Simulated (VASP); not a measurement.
ZrNbN2, 4 atoms in the cell. The typed cell holds 4 atoms: a = 5.497 Å, b = 5.497 Å, c = 5.497 Å, α = 34.10°, β = 34.10°, γ = 34.10°. 

```yaml
Program: VASP 6.6.1
Task: single point
Functional: r2SCAN
Potentials_or_basis: VASP PAW PBE potentials, release 64 (Zr_sv, Nb_sv, N)
Cutoff: 520 eV
k_mesh: 7 × 7 × 7
Occupations: methfessel-paxton, width 0.1 eV
Spin: no spin polarisation
Dipole_correction: no
Further_INCAR_settings: ALGO = Normal; EDIFF = 1e-07; NBANDS = 26
```

Potentials or basis: VASP PAW PBE potentials, release 64 (Zr_sv, Nb_sv, N).

Command:

```console
$ cat potpaw_PBE.64/Zr_sv/POTCAR potpaw_PBE.64/Nb_sv/POTCAR potpaw_PBE.64/N/POTCAR > POTCAR
$ cp INCAR.step1 INCAR
$ mpirun -np 1 vasp_std > vasp.out
$ cp INCAR.step2 INCAR
$ mpirun -np 1 vasp_std > vasp.out
```

Hardware: 1 thread of AMD EPYC 7R13, with other jobs on the host.

**Question.** Estimate the wall time of this run.

**Answer.** It took 32 min on 1 thread of AMD EPYC 7R13, with other jobs on the host, peak memory 0.42 GiB. Counts: k points 172.
